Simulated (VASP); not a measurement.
# WS2 in VASP: single point with r2SCAN

Aim: the single point of WS2 with r2SCAN.

Program: VASP 6.6.1. These are calculated values, not measurements. Logs are shortened: lines on timing, memory, paths and dates and some standing lists are left out, and cuts for length are marked.

## (1) The cell of the first run

The cell holds a slab with vacuum, 6 atoms: a = 3.181 Å, b = 3.181 Å, c = 23.688 Å, α = 90.00°, β = 90.00°, γ = 120.00°.

## (2) Single point, r2SCAN (atom 1 (W) moved -0.033 Å towards its neighbour atom 6 (S) at 2.409 Å)

Contents of POSCAR:

```
WS2
1.0
    3.1814117282      0.0000000000      0.0000000000
   -1.5907058641      2.7551833765      0.0000000000
    0.0000000000      0.0000000000     23.6881463475
W S
2 4
Direct
    0.3425479580      0.6712739790      0.6370338166
    0.6666666667      0.3333333333      0.3620565065
    0.3333333333      0.6666666667      0.2962425097
    0.6666666667      0.3333333333      0.5721038223
    0.3333333333      0.6666666667      0.4278961777
    0.6666666667      0.3333333333      0.7037574903
```

Contents of INCAR.step1:

```
  ALGO = Normal
  EDIFF = 1E-4
  ENCUT = 520
  GGA = PE
  ISMEAR = 0
  LASPH = True
  LCHARG = False
  LREAL = False
  LWAVE = True
  NBANDS = 35
  NELM = 100
  PREC = Accurate
  SIGMA = 0.05
```

Contents of INCAR.step2:

```
  ALGO = Normal
  EDIFF = 1E-7
  ENCUT = 520
  ISIF = 2
  ISMEAR = 0
  ISTART = 1
  LASPH = True
  LCHARG = False
  LMIXTAU = True
  LREAL = False
  LWAVE = False
  METAGGA = R2SCAN
  NBANDS = 35
  NELM = 100
  PREC = Accurate
  SIGMA = 0.05
```

Contents of KPOINTS:

```
k-points
0
Gamma
  12 12 2
```

Potentials or basis: VASP PAW PBE potentials, release 64 (W_sv, S).

On the command line:

```console
> cat potpaw_PBE.64/W_sv/POTCAR potpaw_PBE.64/S/POTCAR > POTCAR
> cp INCAR.step1 INCAR
> mpirun -np 1 vasp_std > vasp.out
> cp INCAR.step2 INCAR
> mpirun -np 1 vasp_std > vasp.out
```

OUTCAR:

```text
EDIFF = 1E-7
   ENCUT = 520
   ISIF = 2
   ISMEAR = 0
   ISTART = 1
   LASPH = True
   LREAL = False
   METAGGA = R2SCAN
   NELM = 100
   PREC = Accurate

 ion  position               nearest neighbor table
   1  0.343  0.671  0.637-   4 2.39   4 2.39   6 2.41   6 2.41   4 2.42   6 2.44
   2  0.667  0.333  0.362-   3 2.41   3 2.41   3 2.41   5 2.41   5 2.41   5 2.41
   3  0.333  0.667  0.296-   2 2.41   2 2.41   2 2.41
   4  0.667  0.333  0.572-   1 2.39   1 2.39   1 2.42
   5  0.333  0.667  0.428-   2 2.41   2 2.41   2 2.41
   6  0.667  0.333  0.704-   1 2.41   1 2.41   1 2.44

  LATTYP: Found a hexagonal cell.
 ALAT       =     3.1814117282
 C/A-ratio  =     7.4457971402

  Lattice vectors:

 A1 = (   3.1814117282,   0.0000000000,   0.0000000000)
 A2 = (  -1.5907058641,   2.7551833765,   0.0000000000)
 A3 = (   0.0000000000,   0.0000000000,  23.6881463475)

Analysis of symmetry for initial positions (statically):
=====================================================================
 Subroutine PRICEL returns:
 Original cell was already a primitive cell.

 Routine SETGRP: Setting up the symmetry group for a
 hexagonal supercell.

 Subroutine GETGRP returns: Found  2 space group operations
 (whereof  2 operations were pure point group operations)
 out of a pool of 24 trial point group operations.

The static configuration has the point symmetry C_1h.

Analysis of symmetry for dynamics (positions and initial velocities):
=====================================================================
 Subroutine PRICEL returns:
 Original cell was already a primitive cell.

 Routine SETGRP: Setting up the symmetry group for a
 hexagonal supercell.

 Subroutine GETGRP returns: Found  2 space group operations
 (whereof  2 operations were pure point group operations)
 out of a pool of 24 trial point group operations.

The dynamic configuration has the point symmetry C_1h.

 Subroutine INISYM returns: Found  2 space group operations
 (whereof  2 operations are pure point group operations),
 and found     1 'primitive' translations

----------------------------------------------------------------------------------------

                                     Primitive cell

  volume of cell :     207.6354

  direct lattice vectors                    reciprocal lattice vectors
     3.181411728  0.000000000  0.000000000     0.314325867  0.181476124  0.000000000
    -1.590705864  2.755183376  0.000000000     0.000000000  0.362952248  0.000000000
     0.000000000  0.000000000 23.688146347     0.000000000  0.000000000  0.042215207

  length of vectors
     3.181411728  3.181411728 23.688146347     0.362952248  0.362952248  0.042215207

  position of ions in fractional coordinates (direct lattice)
     0.342547958  0.671273979  0.637033817
     0.666666667  0.333333333  0.362056506
     0.333333333  0.666666667  0.296242510
     0.666666667  0.333333333  0.572103822
     0.333333333  0.666666667  0.427896178
     0.666666667  0.333333333  0.703757490

  ion indices of the primitive-cell ions
   primitive index   ion index
                 1           1
                 2           2
                 3           3
                 4           4
                 5           5
                 6           6

----------------------------------------------------------------------------------------

 KPOINTS: k-points

Automatic generation of k-mesh.
 Grid dimensions read from file:
 generate k-points for:   12   12    2

 Generating k-lattice:

  Cartesian coordinates                     Fractional coordinates (reciprocal lattice)
     0.026193822  0.015123010  0.000000000     0.083333333  0.000000000  0.000000000
     0.000000000  0.030246021  0.000000000     0.000000000  0.083333333  0.000000000
     0.000000000  0.000000000  0.021107603     0.000000000  0.000000000  0.500000000

  Length of vectors
     0.030246021  0.030246021  0.021107603

  Shift w.r.t. Gamma in fractional coordinates (k-lattice)
     0.000000000  0.000000000  0.000000000

 Subroutine IBZKPT returns following result:
 ===========================================

 Found     86 irreducible k-points:

 Following reciprocal coordinates:
            Coordinates               Weight
  0.000000  0.000000  0.000000      1.000000
  0.083333  0.000000  0.000000      2.000000
  0.000000  0.083333  0.000000      4.000000
  0.166667  0.000000  0.000000      2.000000
  0.000000  0.166667  0.000000      4.000000
  0.250000  0.000000  0.000000      2.000000
[... 16 lines left out ...]
 -0.083333  0.416667  0.000000      4.000000
 -0.416667  0.333333  0.000000      4.000000
 [... further k-points ...]
   k-points           NKPTS =     86   k-points in BZ     NKDIM =     86   number of bands    NBANDS=     35
   number of dos      NEDOS =    301   number of ions     NIONS =      6
   total plane-waves  NPLWV = 103680
   dimension x,y,z NGX =    24 NGY =   24 NGZ =  180
   dimension x,y,z NGXF=    48 NGYF=   48 NGZF=  360
   ions per type =               2   4
   NGX,Y,Z   is equivalent  to a cutoff of  12.54, 12.54, 12.63 a.u.
   NGXF,Y,Z  is equivalent  to a cutoff of  25.08, 25.08, 25.27 a.u.
 SYSTEM =  unknown system
   PREC   = accura    normal or accurate (medium, high low for compatibility)
   ISTART =      1    job   : 0-new  1-cont  2-samecut
   ICHARG =      0    charge: 1-file 2-atom 10-const
   ISPIN  =      1    spin polarized calculation?
   LNONCOLLINEAR =      F non collinear calculations
   LSORBIT =      F    spin-orbit coupling
   LASPH  =      T    aspherical Exc in radial PAW
   ENCUT  =  520.0 eV  38.22 Ry    6.18 a.u.   5.92  5.92 44.04*2*pi/ulx,y,z
   NELM   =    100;   NELMIN=  2; NELMDL=  0     # of ELM steps
   EDIFF  = 0.1E-06   stopping-criterion for ELM
   LREAL  =      F    real-space projection
   EDIFFG = 0.1E-05   stopping-criterion for IOM
   NSW    =      0    number of steps for IOM
   IBRION =     -1    ionic relax: 0-MD 1-quasi-New 2-CG
   NFREE  =      0    steps in history (QN), initial steepest desc. (CG)
   ISIF   =      2    stress and relaxation
   ISYM   =      2    0-nonsym 1-usesym 2-fastsym
   POTIM  = 0.5000    time-step for ionic-motion
   TEBEG  =    0.0;   TEEND  =   0.0 temperature during run
   PSTRESS=    0.0 pullay stress
   NELECT =      52.0000    total number of electrons
   NUPDOWN=      -1.0000    fix difference up-down
   EMIN   =  10.00;   EMAX   =-10.00  energy-range for DOS
   EFERMI =   0.00;   METHOD = LEGACY
   ISMEAR =     0;   SIGMA  =   0.05  broadening in eV -4-tet -1-fermi 0-gaus
   EFERMI_NEDOS =   21; number of points for ismear=-14 and -15
   IALGO  =     38    algorithm
   IMIX   =      4    mixing-type and parameters
     AMIX     =   0.40;   BMIX     =  1.00
     AMIX_MAG =   1.60;   BMIX_MAG =  1.00
  volume/ion in A,a.u.               =      34.61       233.53
  Fermi-wavevector in a.u.,A,eV,Ry     =   1.031911  1.950029 14.488024  1.064840
  Thomas-Fermi vector in A             =   2.166082
   LORBIT       =      0    0 simple, 1 ext, 2 COOP (PROOUT), +10 PAW based schemes
   METAGGA = R2SCAN    functional components
   LHFCALC =     F    Hartree Fock is set to
   AEXX    =    0.0000 exact exchange contribution
   IVDW    =     0    specifies the selected vdW correction
   LEPSILON=     F    determine dielectric tensor
   LRPA    =     F    only Hartree local field effects (RPA)
 non-spin polarized calculation
 Gauss-broadening in eV      SIGMA  =   0.05
  energy-cutoff  :      520.00
  volume of cell :      207.64
 maximum number of plane-waves:      5630
   NGX = 11   NGY = 11   NGZ = 89

 number of electron      52.0000003 magnetization

 Free energy of the ion-electron system (eV)
  ---------------------------------------------------
  ext. energy  EPLUGINS =         0.00000000
  ---------------------------------------------------
  free energy    TOTEN  =      -140.10761934 eV

  energy without entropy =     -140.10761934  energy(sigma->0) =     -140.10761934

 E-fermi :   1.1435     XC(G=0):  -6.3597

 val. band max:        0.8894553771   @ k =   0.0000   0.0000   0.0000
 cond. band min:       2.4602576277   @ k =   0.3333   0.3333   0.0000
 fundamental gap:      1.5708022506
 Fermi energy:         1.1435237613

 k-point     1 :       0.0000    0.0000    0.0000
  band No.  band energies     occupation
      1     -75.4168      2.00000
      2     -75.4080      2.00000
      3     -39.0055      2.00000
      4     -38.9958      2.00000
      5     -38.8536      2.00000
      6     -38.8486      2.00000
[... 27 lines left out ...]
     34       3.8610      0.00000
     35       6.1832      0.00000

 k-point     2 :       0.0833    0.0000    0.0000
  band No.  band energies     occupation
      1     -75.4155      2.00000
      2     -75.4067      2.00000
      3     -39.0010      2.00000
      4     -38.9913      2.00000
      5     -38.8730      2.00000
      6     -38.8664      2.00000
[... 27 lines left out ...]
     34       3.9953      0.00000
     35       6.4398      0.00000

 k-point     3 :       0.0000    0.0833    0.0000
  band No.  band energies     occupation
      1     -75.4155      2.00000
      2     -75.4067      2.00000
      3     -39.0009      2.00000
      4     -38.9913      2.00000
      5     -38.8772      2.00000
      6     -38.8664      2.00000
[... 27 lines left out ...]
     34       3.8821      0.00000
     35       6.4395      0.00000

 k-point     4 :       0.1667    0.0000    0.0000
  band No.  band energies     occupation
      1     -75.4120      2.00000
      2     -75.4032      2.00000
      3     -38.9888      2.00000
      4     -38.9789      2.00000
      5     -38.9393      2.00000
      6     -38.9330      2.00000
[... 27 lines left out ...]
     34       4.4681      0.00000
     35       6.8824      0.00000

 k-point     5 :       0.0000    0.1667    0.0000
  band No.  band energies     occupation
      1     -75.4120      2.00000
      2     -75.4032      2.00000
      3     -38.9886      2.00000
      4     -38.9789      2.00000
      5     -38.9438      2.00000
      6     -38.9330      2.00000
[... 638 lines left out ...]
 k-point    22 :       0.3333    0.0833    0.0000
  band No.  band energies     occupation
      1     -75.4000      2.00000
      2     -75.3912      2.00000
      3     -39.1491      2.00000
      4     -39.1436      2.00000
      5     -38.9468      2.00000
      6     -38.9388      2.00000
[... 27 lines left out ...]
     34       5.5800      0.00000
     35       7.3063      0.00000

 k-point    23 :      -0.0833    0.4167    0.0000
  band No.  band energies     occupation
      1     -75.4000      2.00000
      2     -75.3912      2.00000
      3     -39.1558      2.00000
      4     -39.1436      2.00000
      5     -38.9459      2.00000
      6     -38.9366      2.00000
[... 27 lines left out ...]
     34       5.6558      0.00000
     35       7.2964      0.00000

 k-point    24 :      -0.4167    0.3333    0.0000
  band No.  band energies     occupation
      1     -75.4000      2.00000
      2     -75.3912      2.00000
      3     -39.1542      2.00000
      4     -39.1436      2.00000
      5     -38.9461      2.00000
      6     -38.9366      2.00000
[... 27 lines left out ...]
     34       5.5545      0.00000
     35       7.2977      0.00000

 [... further k-points ...]
[... 5 lines left out ...]
  --------------------------------------------------------------------------------------
  -------------------------------------------------------------------------------------
  Total        0.0918684      0.2578272      0.1180738     -0.1437245     -0.0146666     -0.0254032
  in kB        0.7088842      1.9894718      0.9110931     -1.1090215     -0.1131720     -0.1960184
  external PRESSURE =       1.2031497 kB  Pullay stress =       0.0000000 kB

 VOLUME and BASIS-vectors are now :
 -----------------------------------------------------------------------------
  energy-cutoff  :      520.00
  volume of cell :      207.64
      direct lattice vectors                 reciprocal lattice vectors
     3.181411728  0.000000000  0.000000000     0.314325867  0.181476124  0.000000000
    -1.590705864  2.755183376  0.000000000     0.000000000  0.362952248  0.000000000
     0.000000000  0.000000000 23.688146347     0.000000000  0.000000000  0.042215207

 POSITION                                       TOTAL-FORCE (eV/Angst)
 -----------------------------------------------------------------------------------
      0.02199      1.84948     15.09015        -0.480616     -0.277484      0.721949
      1.59071      0.91839      8.57645         0.000134      0.000077     -0.001746
     -0.00000      1.83679      7.01744        -0.000075     -0.000044     -0.020717
      1.59071      0.91839     13.55208         0.250668      0.144723     -0.396867
     -0.00000      1.83679     10.13607         0.000329      0.000190      0.021254
      1.59071      0.91839     16.67071         0.229562      0.132538     -0.323872
 -----------------------------------------------------------------------------------
    total drift:                                0.000224      0.000129     -0.000401

  FREE ENERGIE OF THE ION-ELECTRON SYSTEM (eV)
  ---------------------------------------------------
  free  energy   TOTEN  =      -140.1076193405 eV

  energy  without entropy=     -140.1076193405  energy(sigma->0) =     -140.10761934
```

Run time: 60 min. Hardware: 1 thread of Oxide Virtual Turin-like, shared host; peak memory 0.67 GiB.

Results:

```
Free energy            : -140.1076 eV
Largest force          : 0.911 eV/Å
Band gap on the k mesh : 1.57 eV (least direct gap 1.90 eV)
```

Forces in eV/Å, atoms in the order of the input:
```
W   -0.481 -0.277  0.722
W    0.000  0.000 -0.002
S    0.000  0.000 -0.021
S    0.251  0.145 -0.397
S    0.000  0.000  0.021
S    0.230  0.133 -0.324
```

Caveat: the cell differs from its parent crystal (atom 1 (W) moved -0.033 Å towards its neighbour atom 6 (S) at 2.409 Å); there is no dipole correction, which matters where the two faces differ; the PAW data sets were made with another functional, which shifts forces and pressure a little; spin-orbit coupling is left out, which moves the levels of the heavy elements.
